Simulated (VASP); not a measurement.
# LiCu (P1) in VASP: single point with PBE

Aim: the single point of LiCu with PBE.

Program: VASP 6.6.1. These are calculated values, not measurements. Logs are shortened: lines on timing, memory, paths and dates and some standing lists are left out, and cuts for length are marked.

### 1 The cell of the first run

The typed cell holds 2 atoms: a = 4.006 Å, b = 3.883 Å, c = 4.056 Å, α = 59.40°, β = 61.56°, γ = 58.74°.

### 2 Single point, PBE

File INCAR:

```
SYSTEM = LiCu
ALGO     = Normal         ! electronic algorithm
EDIFF    = 1E-6           ! SCF threshold, eV
ENCUT    = 750            ! plane-wave cutoff, eV
GGA      = PE             ! functional
GGA_COMPAT= .False.      
ISIF     = 2              ! what is computed and relaxed
ISMEAR   = -1             ! smearing method
LASPH    = .True.         ! aspherical terms in the spheres
LCHARG   = .False.        ! write CHGCAR
LREAL    = .False.        ! projectors in reciprocal space
LWAVE    = .False.        ! write WAVECAR
NBANDS   = 14             ! bands
NELM     = 120            ! most SCF steps
PREC     = Accurate       ! precision mode
SIGMA    = 0.15           ! smearing width, eV
```

File KPOINTS:

```
Automatic mesh
0
Gamma
  2 2 2
  0.5 0.5 0.5
```

File POSCAR:

```
LiCu
1.0
   -2.8029300000     -0.0201500000      2.8620290000
   -0.0914490000      2.7400160000      2.7504310000
   -2.8431770000      2.8918620000     -0.0603960000
Cu Li
1 1
Direct
    0.2753750000      0.0088150000      0.3963500000
    0.5008540000      0.4066280000      0.5661240000
```

Potentials or basis: VASP PAW PBE potentials, release 64 (Cu, Li_sv).

Started as:

```bash
> cat potpaw_PBE.64/Cu/POTCAR potpaw_PBE.64/Li_sv/POTCAR > POTCAR
> mpirun -np 1 vasp_std > vasp.out
```

OUTCAR:

```text
SYSTEM = LiCu
   EDIFF = 1E-6
   ENCUT = 750
   GGA = PE
   ISIF = 2
   ISMEAR = -1
   LASPH = .True.
   LREAL = .False.
   NELM = 120
   PREC = Accurate

 ion  position               nearest neighbor table
   1  0.275  0.009  0.396-   2 1.88   2 2.56   2 2.61
   2  0.501  0.407  0.566-   1 1.88   1 2.56   1 2.61

  LATTYP: Found a triclinic cell.
 ALAT       =     3.8834161875
 B/A-ratio  =     1.0315658644
 C/A-ratio  =     1.0136621760
 COS(alpha) =     0.0212325694
 COS(beta)  =     0.4620462610
 COS(gamma) =     0.5189269137

  Lattice vectors:

 A1 = (  -0.0914490000,   2.7400160000,   2.7504310000)
 A2 = (  -2.8029300000,  -0.0201500000,   2.8620290000)
 A3 = (   2.7517280000,  -0.1518460000,   2.8108270000)

Analysis of symmetry for initial positions (statically):
=====================================================================
 Subroutine PRICEL returns:
 Original cell was already a primitive cell.

 Routine SETGRP: Setting up the symmetry group for a
 triclinic supercell.

 Subroutine GETGRP returns: Found  1 space group operations
 (whereof  1 operations were pure point group operations)
 out of a pool of  2 trial point group operations.

The static configuration has the point symmetry C_1 .

Analysis of symmetry for dynamics (positions and initial velocities):
=====================================================================
 Subroutine PRICEL returns:
 Original cell was already a primitive cell.

 Routine SETGRP: Setting up the symmetry group for a
 triclinic supercell.

 Subroutine GETGRP returns: Found  1 space group operations
 (whereof  1 operations were pure point group operations)
 out of a pool of  2 trial point group operations.

The dynamic configuration has the point symmetry C_1 .

 Subroutine INISYM returns: Found  1 space group operations
 (whereof  1 operations are pure point group operations),
 and found     1 'primitive' translations

----------------------------------------------------------------------------------------

                                     Primitive cell

  volume of cell :      44.4550

  direct lattice vectors                    reciprocal lattice vectors
    -2.802930000 -0.020150000  2.862029000    -0.182642128 -0.176031675  0.169292436
    -0.091449000  2.740016000  2.750431000     0.186151814  0.186852857  0.183623432
    -2.843177000  2.891862000 -0.060396000    -0.177649966  0.167529828 -0.172802125

  length of vectors
     4.005999576  3.883416188  4.055880787     0.304967582  0.321378364  0.299142656

[... 68 lines left out ...]
   TEBEG  =    0.0;   TEEND  =   0.0 temperature during run
   PSTRESS=    0.0 pullay stress
   NELECT =      14.0000    total number of electrons
   NUPDOWN=      -1.0000    fix difference up-down
   EMIN   =  10.00;   EMAX   =-10.00  energy-range for DOS
   EFERMI =   0.00;   METHOD = LEGACY
   ISMEAR =    -1;   SIGMA  =   0.15  broadening in eV -4-tet -1-fermi 0-gaus
   EFERMI_NEDOS =   21; number of points for ismear=-14 and -15
   IALGO  =     38    algorithm
   IMIX   =      4    mixing-type and parameters
     AMIX     =   0.40;   BMIX     =  1.00
     AMIX_MAG =   1.60;   BMIX_MAG =  1.00
  volume/ion in A,a.u.               =      22.23       150.00
  Fermi-wavevector in a.u.,A,eV,Ry     =   1.113809  2.104794 16.878984  1.240570
  Thomas-Fermi vector in A             =   2.250398
   LORBIT       =      0    0 simple, 1 ext, 2 COOP (PROOUT), +10 PAW based schemes
   GGA     = PE    functional components
   LHFCALC =     F    Hartree Fock is set to
   AEXX    =    0.0000 exact exchange contribution
   IVDW    =     0    specifies the selected vdW correction
   LEPSILON=     F    determine dielectric tensor
   LRPA    =     F    only Hartree local field effects (RPA)
 non-spin polarized calculation
  energy-cutoff  :      750.00
  volume of cell :       44.45
 maximum number of plane-waves:      2086
   NGX = 17   NGY = 17   NGZ = 19

 number of electron      13.9999998 magnetization

 Free energy of the ion-electron system (eV)
  ---------------------------------------------------
  ext. energy  EPLUGINS =         0.00000000
  ---------------------------------------------------
  free energy    TOTEN  =        -3.70582582 eV

  energy without entropy =       -3.70407042  energy(sigma->0) =       -3.70494812

 E-fermi :   0.8112     XC(G=0):  -7.8392

 val. band max:       -0.2971229037   @ k =  -0.2500  -0.2500   0.2500
 cond. band min:       1.8549248969   @ k =  -0.2500  -0.2500   0.2500
 fundamental gap:      2.1520478006
 Fermi energy:         0.8111701106

 k-point     1 :       0.2500    0.2500    0.2500
  band No.  band energies     occupation
      1     -45.5997      2.00000
      2      -2.6116      2.00000
      3      -1.3422      2.00000
      4      -1.2994      2.00000
      5      -1.2310      2.00000
      6      -0.9751      1.99999
      7      -0.9176      1.99998
      8       4.1807      0.00000
      9       7.2533      0.00000
     10       7.6455      0.00000
     11       9.7455      0.00000
     12      10.6053      0.00000
     13      12.3828      0.00000
     14      12.6743      0.00000
[... 37 lines left out ...]
      1     -45.5993      2.00000
      2      -1.6057      2.00000
      3      -1.2948      2.00000
      4      -1.1661      2.00000
      5      -1.0643      1.99999
      6      -0.9453      1.99998
      7      -0.2971      1.99876
      8       1.8549      0.00190
      9       4.3016      0.00000
     10       5.7634      0.00000
     11       8.8633      0.00000
     12      11.1384      0.00000
     13      13.8057      0.00000
     14      14.7960      0.00000

------------------------ aborting loop because EDIFF is reached ----------------------------------------

  FORCE on cell =-STRESS in cart. coord.  units (eV):
  Direction    XX          YY          ZZ          XY          YZ          ZX
  --------------------------------------------------------------------------------------
  -------------------------------------------------------------------------------------
  Total        0.9310578      1.3022810      0.6961815      3.2470969      1.1295168      2.6817730
  in kB       33.5557346     46.9347829     25.0906902    117.0268129     40.7082865     96.6522885
  external PRESSURE =      35.1937359 kB  Pullay stress =       0.0000000 kB

 VOLUME and BASIS-vectors are now :
 -----------------------------------------------------------------------------
  energy-cutoff  :      750.00
  volume of cell :       44.45
      direct lattice vectors                 reciprocal lattice vectors
    -2.802930000 -0.020150000  2.862029000    -0.182642128 -0.176031675  0.169292436
    -0.091449000  2.740016000  2.750431000     0.186151814  0.186852857  0.183623432
    -2.843177000  2.891862000 -0.060396000    -0.177649966  0.167529828 -0.172802125

 POSITION                                       TOTAL-FORCE (eV/Angst)
 -----------------------------------------------------------------------------------
     -1.89956      1.16479      0.78844         1.922119      1.604636      1.515491
     -3.05064      2.74123      2.51767        -1.922119     -1.604636     -1.515491
 -----------------------------------------------------------------------------------
    total drift:                               -0.000217     -0.000179     -0.000534

  FREE ENERGIE OF THE ION-ELECTRON SYSTEM (eV)
  ---------------------------------------------------
  free  energy   TOTEN  =        -3.7058258178 eV

  energy  without entropy=       -3.7040704183  energy(sigma->0) =       -3.70494812
```

OSZICAR:

```text
N       E                     dE             d eps       ncg     rms          rms(c)
DAV:   1     0.790659946626E+02    0.79066E+02   -0.76500E+03   112   0.158E+03
DAV:   2     0.260422753817E+01   -0.76462E+02   -0.68031E+02   112   0.251E+02
DAV:   3    -0.383287173960E+01   -0.64371E+01   -0.62609E+01   206   0.632E+01
DAV:   4    -0.393500273805E+01   -0.10213E+00   -0.10172E+00   148   0.853E+00
DAV:   5    -0.393928934145E+01   -0.42866E-02   -0.42865E-02   156   0.164E+00    0.426E+00
DAV:   6    -0.390565447918E+01    0.33635E-01   -0.40071E+00   154   0.420E+01    0.260E+00
DAV:   7    -0.370441228830E+01    0.20124E+00   -0.86165E-01   148   0.196E+01    0.473E-01
DAV:   8    -0.370722954437E+01   -0.28173E-02   -0.36926E-02   192   0.238E+00    0.432E-01
DAV:   9    -0.370614739552E+01    0.10821E-02   -0.23894E-02   154   0.332E+00    0.147E-01
DAV:  10    -0.370582296510E+01    0.32443E-03   -0.30400E-03   154   0.115E+00    0.144E-02
DAV:  11    -0.370582827589E+01   -0.53108E-05   -0.93261E-05   150   0.116E-01    0.129E-02
DAV:  12    -0.370582597731E+01    0.22986E-05   -0.10984E-05   160   0.541E-02    0.376E-03
DAV:  13    -0.370582581784E+01    0.15947E-06   -0.85339E-07    92   0.173E-02
   1 F= -.37058258E+01 E0= -.37049481E+01  d E =-.175540E-02
```

stdout:

```text
POSCAR found type information on POSCAR CuLi
 POSCAR found :  2 types and       2 ions
 scaLAPACK will be used
 LDA part: xc-table for (Slater+PW92), standard interpolation
 POSCAR, INCAR and KPOINTS ok, starting setup
 FFT: planning ... GRIDC
 FFT: planning ... GRID_SOFT
 FFT: planning ... GRID
 WAVECAR not read
 entering main loop
```

Run time: 15 s. Hardware: 1 thread of Intel Xeon 8259CL, shared host; peak memory 0.2 GiB.

What came out:

```yaml
Free_energy: -3.7058 eV
Pressure: 3.5 GPa
Largest_force: 2.927 eV/Å
Band_gap_on_the_k_mesh: 2.15 eV, direct
```

Forces on the atoms (eV/Å):
```
Cu   1.922  1.605  1.515
Li  -1.922 -1.605 -1.515
```

Caveat: the k points lie up to 1.01 Å⁻¹ apart; forces of over 1 eV/Å act on the atoms, so gaps and moduli don't describe the material at rest.
